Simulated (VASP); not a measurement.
# InSb2As3 (P-6m2) in VASP: single point with PBE

Aim: the single point of InSb2As3 with PBE.

All numbers are computed with VASP 6.6.1; they aren't measurements. Logs are shortened: lines on timing, memory, paths and dates and some standing lists are left out, and cuts for length are marked.

### 1 The cell of the first run

The structure is hexagonal, space group P-6m2 (No. 187). Conventional cell: a = 5.628 Å, b = 5.628 Å, c = 7.566 Å, α = 90.00°, β = 90.00°, γ = 120.00°. In (site symmetry -6m2) has 6 Sb at 3.60 Å and 12 As at 4.72 Å within 4.8 Å. Sb (site symmetry 3m) has 3 As at 2.88 Å and 1 Sb at 3.08 Å and 3 In at 3.60 Å within 3.8 Å. As (site symmetry mm2) has 4 As at 2.50 to 3.13 Å and 2 Sb at 2.88 Å within 3.3 Å.

The cell was generated, and may not be a known phase.

### 2 Single point, PBE

INCAR reads:

```
SYSTEM = InSb2As3
PREC = Accurate
ENCUT = 500
EDIFF = 1E-6
ISMEAR = 0
SIGMA = 0.2
LREAL = .FALSE.
LASPH = .TRUE.
NELM = 120
ALGO = Normal
ISIF = 2
LWAVE = .FALSE.
LCHARG = .TRUE.
GGA = PE
LELF = .TRUE.
LVHAR = .TRUE.
NBANDS = 28
GGA_COMPAT = .FALSE.
```

KPOINTS reads:

```
Automatic mesh
0
G
  4 4 3
  0 0 0
```

POSCAR reads:

```
InSb2As3
1.0
    5.6284150605     -0.0000000032      0.0000000000
   -2.8142075275      4.8743504271      0.0000000000
    0.0000000000      0.0000000000      7.5655492597
In Sb As
1 2 3
Direct
    0.6666666667      0.3333333333      0.5000000000
    0.0000000000      0.0000000000      0.2964318617
    0.0000000000      0.0000000000      0.7035681383
    0.1853031125      0.8146968875      0.0000000000
    0.1853031125      0.3706062249      0.0000000000
    0.6293937751      0.8146968875      0.0000000000
```

Potentials or basis: VASP PAW PBE potentials, release 64 (In_d, Sb, As).

The run is started by

```sh
> cat potpaw_PBE.64/In_d/POTCAR potpaw_PBE.64/Sb/POTCAR potpaw_PBE.64/As/POTCAR > POTCAR
> mpirun -np 1 vasp_std > vasp.out
```

OUTCAR:

```text
SYSTEM = InSb2As3
   PREC = Accurate
   ENCUT = 500
   EDIFF = 1E-6
   ISMEAR = 0
   LREAL = .FALSE.
   LASPH = .TRUE.
   NELM = 120
   ISIF = 2
   GGA = PE

 ion  position               nearest neighbor table
   1  0.667  0.333  0.500-   2 3.60   3 3.60   2 3.60   3 3.60   2 3.60   3 3.60
   2  0.000  0.000  0.296-   6 2.88   5 2.88   4 2.88   3 3.08   1 3.60   1 3.60   1 3.60
   3  0.000  0.000  0.704-   6 2.88   5 2.88   4 2.88   2 3.08   1 3.60   1 3.60   1 3.60
   4  0.185  0.815  0.000-   6 2.50   5 2.50   2 2.88   3 2.88
   5  0.185  0.371  0.000-   6 2.50   4 2.50   2 2.88   3 2.88
   6  0.629  0.815  0.000-   4 2.50   5 2.50   2 2.88   3 2.88

  LATTYP: Found a hexagonal cell.
 ALAT       =     5.6284150605
 C/A-ratio  =     1.3441704598

  Lattice vectors:

 A1 = (   5.6284150605,  -0.0000000032,   0.0000000000)
 A2 = (  -2.8142075275,   4.8743504271,   0.0000000000)
 A3 = (   0.0000000000,   0.0000000000,   7.5655492597)

Analysis of symmetry for initial positions (statically):
=====================================================================
 Subroutine PRICEL returns:
 Original cell was already a primitive cell.

 Routine SETGRP: Setting up the symmetry group for a
 hexagonal supercell.

 Subroutine GETGRP returns: Found 12 space group operations
 (whereof 12 operations were pure point group operations)
 out of a pool of 24 trial point group operations.

The static configuration has the point symmetry D_3h.

Analysis of symmetry for dynamics (positions and initial velocities):
=====================================================================
 Subroutine PRICEL returns:
 Original cell was already a primitive cell.

 Routine SETGRP: Setting up the symmetry group for a
 hexagonal supercell.

 Subroutine GETGRP returns: Found 12 space group operations
 (whereof 12 operations were pure point group operations)
 out of a pool of 24 trial point group operations.

The dynamic configuration has the point symmetry D_3h.

 Subroutine INISYM returns: Found 12 space group operations
 (whereof 12 operations are pure point group operations),
 and found     1 'primitive' translations

----------------------------------------------------------------------------------------

                                     Primitive cell

  volume of cell :     207.5598

  direct lattice vectors                    reciprocal lattice vectors
     5.628415061 -0.000000003  0.000000000     0.177669911  0.102577771  0.000000000
    -2.814207527  4.874350427  0.000000000     0.000000000  0.205155541  0.000000000
     0.000000000  0.000000000  7.565549260     0.000000000  0.000000000  0.132178110

  length of vectors
     5.628415061  5.628415061  7.565549260     0.205155541  0.205155541  0.132178110

  position of ions in fractional coordinates (direct lattice)
     0.666666667  0.333333333  0.500000000
     0.000000000  0.000000000  0.296431862
     0.000000000  0.000000000  0.703568138
     0.185303113  0.814696887  0.000000000
     0.185303113  0.370606225  0.000000000
     0.629393775  0.814696887  0.000000000

  ion indices of the primitive-cell ions
   primitive index   ion index
                 1           1
                 2           2
                 3           3
                 4           4
                 5           5
                 6           6

----------------------------------------------------------------------------------------

 KPOINTS: Automatic mesh

Automatic generation of k-mesh.
 Grid dimensions read from file:
 generate k-points for:    4    4    3

 Generating k-lattice:

  Cartesian coordinates                     Fractional coordinates (reciprocal lattice)
     0.044417478  0.025644443  0.000000000     0.250000000  0.000000000  0.000000000
     0.000000000  0.051288885  0.000000000    -0.000000000  0.250000000  0.000000000
     0.000000000  0.000000000  0.044059370     0.000000000  0.000000000  0.333333333

  Length of vectors
     0.051288885  0.051288885  0.044059370

  Shift w.r.t. Gamma in fractional coordinates (k-lattice)
     0.000000000  0.000000000  0.000000000

 Subroutine IBZKPT returns following result:
 ===========================================

 Found      8 irreducible k-points:

 Following reciprocal coordinates:
            Coordinates               Weight
  0.000000  0.000000  0.000000      1.000000
  0.250000  0.000000  0.000000      6.000000
  0.500000  0.000000  0.000000      3.000000
  0.250000  0.250000  0.000000      6.000000
  0.000000  0.000000  0.333333      2.000000
  0.250000  0.000000  0.333333     12.000000
  0.500000  0.000000  0.333333      6.000000
  0.250000  0.250000  0.333333     12.000000
   k-points           NKPTS =      8   k-points in BZ     NKDIM =      8   number of bands    NBANDS=     28
   number of dos      NEDOS =    301   number of ions     NIONS =      6
   total plane-waves  NPLWV =  98784
   dimension x,y,z NGX =    42 NGY =   42 NGZ =   56
   dimension x,y,z NGXF=    84 NGYF=   84 NGZF=  112
   ions per type =               1   2   3
   NGX,Y,Z   is equivalent  to a cutoff of  12.41, 12.41, 12.31 a.u.
   NGXF,Y,Z  is equivalent  to a cutoff of  24.81, 24.81, 24.61 a.u.
 SYSTEM =  InSb2As3
   PREC   = accura    normal or accurate (medium, high low for compatibility)
   ISTART =      0    job   : 0-new  1-cont  2-samecut
   ICHARG =      2    charge: 1-file 2-atom 10-const
   ISPIN  =      1    spin polarized calculation?
   LNONCOLLINEAR =      F non collinear calculations
   LSORBIT =      F    spin-orbit coupling
   LASPH  =      T    aspherical Exc in radial PAW
   ENCUT  =  500.0 eV  36.75 Ry    6.06 a.u.  10.26 10.26 13.79*2*pi/ulx,y,z
   NELM   =    120;   NELMIN=  2; NELMDL= -5     # of ELM steps
   EDIFF  = 0.1E-05   stopping-criterion for ELM
   LREAL  =      F    real-space projection
[... 7 lines left out ...]
   TEBEG  =    0.0;   TEEND  =   0.0 temperature during run
   PSTRESS=    0.0 pullay stress
   NELECT =      38.0000    total number of electrons
   NUPDOWN=      -1.0000    fix difference up-down
   EMIN   =  10.00;   EMAX   =-10.00  energy-range for DOS
   EFERMI =   0.00;   METHOD = LEGACY
   ISMEAR =     0;   SIGMA  =   0.20  broadening in eV -4-tet -1-fermi 0-gaus
   EFERMI_NEDOS =   21; number of points for ismear=-14 and -15
   IALGO  =     38    algorithm
   IMIX   =      4    mixing-type and parameters
     AMIX     =   0.40;   BMIX     =  1.00
     AMIX_MAG =   1.60;   BMIX_MAG =  1.00
  volume/ion in A,a.u.               =      34.59       233.45
  Fermi-wavevector in a.u.,A,eV,Ry     =   0.929583  1.756657 11.757133  0.864125
  Thomas-Fermi vector in A             =   2.055881
   LORBIT       =      0    0 simple, 1 ext, 2 COOP (PROOUT), +10 PAW based schemes
   GGA     = PE    functional components
   LHFCALC =     F    Hartree Fock is set to
   AEXX    =    0.0000 exact exchange contribution
   IVDW    =     0    specifies the selected vdW correction
   LEPSILON=     F    determine dielectric tensor
   LRPA    =     F    only Hartree local field effects (RPA)
 non-spin polarized calculation
 Gauss-broadening in eV      SIGMA  =   0.20
  energy-cutoff  :      500.00
  volume of cell :      207.56
 maximum number of plane-waves:      5301
 NGX is ok and might be reduce to    42

 number of electron      37.9999998 magnetization

 Free energy of the ion-electron system (eV)
  ---------------------------------------------------
  ext. energy  EPLUGINS =         0.00000000
  ---------------------------------------------------
  free energy    TOTEN  =       -22.81465846 eV

  energy without entropy =      -22.74170853  energy(sigma->0) =      -22.77818349

 E-fermi :   3.5544     XC(G=0):  -8.1973

 val. band max:        3.4401282768   @ k =   0.2500   0.0000   0.3333
 cond. band min:       3.5678440724   @ k =   0.5000   0.0000   0.0000
 fundamental gap:      0.1277157956
 Fermi energy:         3.5543995517

 k-point     1 :       0.0000    0.0000    0.0000
  band No.  band energies     occupation
      1     -11.0460      2.00000
      2     -11.0333      2.00000
      3     -11.0333      2.00000
      4     -10.9935      2.00000
      5     -10.9935      2.00000
      6     -10.2958      2.00000
[... 20 lines left out ...]
     27       6.7274      0.00000
     28       7.8792      0.00000

 k-point     2 :       0.2500    0.0000    0.0000
  band No.  band energies     occupation
      1     -11.0450      2.00000
      2     -11.0347      2.00000
      3     -11.0335      2.00000
      4     -10.9951      2.00000
      5     -10.9921      2.00000
      6     -10.0401      2.00000
[... 20 lines left out ...]
     27       6.6622      0.00000
     28       7.8238      0.00000

 k-point     3 :       0.5000    0.0000    0.0000
  band No.  band energies     occupation
      1     -11.0439      2.00000
      2     -11.0361      2.00000
      3     -11.0337      2.00000
      4     -10.9966      2.00000
      5     -10.9908      2.00000
      6      -9.6216      2.00000
[... 20 lines left out ...]
     27       7.5719      0.00000
     28       7.5860      0.00000

 k-point     4 :       0.2500    0.2500    0.0000
  band No.  band energies     occupation
      1     -11.0439      2.00000
      2     -11.0358      2.00000
      3     -11.0340      2.00000
      4     -10.9962      2.00000
      5     -10.9913      2.00000
      6      -9.6290      2.00000
[... 20 lines left out ...]
     27       7.2054      0.00000
     28       7.7375      0.00000

 k-point     5 :       0.0000    0.0000    0.3333
  band No.  band energies     occupation
      1     -11.0459      2.00000
      2     -11.0333      2.00000
      3     -11.0333      2.00000
      4     -10.9934      2.00000
      5     -10.9934      2.00000
      6     -10.2798      2.00000
[... 20 lines left out ...]
     27       7.8800      0.00000
     28       7.9254      0.00000

 k-point     6 :       0.2500    0.0000    0.3333
  band No.  band energies     occupation
      1     -11.0449      2.00000
      2     -11.0351      2.00000
      3     -11.0335      2.00000
      4     -10.9949      2.00000
      5     -10.9921      2.00000
      6     -10.0249      2.00000
[... 20 lines left out ...]
     27       7.1301      0.00000
     28       8.0741      0.00000

 k-point     7 :       0.5000    0.0000    0.3333
  band No.  band energies     occupation
      1     -11.0439      2.00000
      2     -11.0366      2.00000
      3     -11.0337      2.00000
      4     -10.9964      2.00000
      5     -10.9908      2.00000
      6      -9.6128      2.00000
[... 20 lines left out ...]
     27       7.9214      0.00000
     28       8.2652      0.00000

 k-point     8 :       0.2500    0.2500    0.3333
  band No.  band energies     occupation
      1     -11.0439      2.00000
      2     -11.0362      2.00000
      3     -11.0341      2.00000
      4     -10.9960      2.00000
      5     -10.9913      2.00000
      6      -9.6200      2.00000
[... 20 lines left out ...]
     27       7.2020      0.00000
     28       7.2276      0.00000

------------------------ aborting loop because EDIFF is reached ----------------------------------------

  FORCE on cell =-STRESS in cart. coord.  units (eV):
  Direction    XX          YY          ZZ          XY          YZ          ZX
  --------------------------------------------------------------------------------------
  -------------------------------------------------------------------------------------
  Total        0.5841021      0.5841021      0.4487243     -0.0000000      0.0000000      0.0000000
  in kB        4.5087486      4.5087486      3.4637521     -0.0000000      0.0000000      0.0000000
  external PRESSURE =       4.1604165 kB  Pullay stress =       0.0000000 kB

 VOLUME and BASIS-vectors are now :
 -----------------------------------------------------------------------------
  energy-cutoff  :      500.00
  volume of cell :      207.56
      direct lattice vectors                 reciprocal lattice vectors
     5.628415061 -0.000000003  0.000000000     0.177669911  0.102577771  0.000000000
    -2.814207527  4.874350427  0.000000000     0.000000000  0.205155541  0.000000000
     0.000000000  0.000000000  7.565549260     0.000000000  0.000000000  0.132178110

 POSITION                                       TOTAL-FORCE (eV/Angst)
 -----------------------------------------------------------------------------------
      2.81421      1.62478      3.78277        -0.000000     -0.000000      0.000000
      0.00000      0.00000      2.24267        -0.000000     -0.000000      0.034895
      0.00000      0.00000      5.32288        -0.000000     -0.000000     -0.034895
     -1.24976      3.97112      0.00000        -0.025029      0.014451     -0.000000
      0.00000      1.80646      0.00000        -0.000000     -0.028901      0.000000
      1.24976      3.97112      0.00000         0.025029      0.014451     -0.000000
 -----------------------------------------------------------------------------------
    total drift:                               -0.000000      0.000000      0.000000

  FREE ENERGIE OF THE ION-ELECTRON SYSTEM (eV)
  ---------------------------------------------------
  free  energy   TOTEN  =       -22.8146584560 eV

  energy  without entropy=      -22.7417085251  energy(sigma->0) =      -22.77818349
```

It took 48 s on 1 thread of Intel Xeon (Emerald Rapids), shared host; peak memory 0.32 GiB.

Results:

- Free energy: -22.8147 eV
- Pressure: 0.4 GPa
- Largest force: 0.035 eV/Å
- Band gap on the k mesh: zero (bands 19 and 20 overlap by 0.02 eV)

Forces on the atoms (eV/Å):
```
In   0.000  0.000  0.000
Sb   0.000  0.000  0.035
Sb   0.000  0.000 -0.035
As  -0.025  0.014  0.000
As   0.000 -0.029  0.000
As   0.025  0.014  0.000
```

Caveat: semilocal functionals underestimate gaps, and a narrow one can read as zero; spin-orbit coupling is left out, which moves the levels of the heavy elements.

The gap in the log of VASP goes by the Fermi energy; the results here count the filled bands.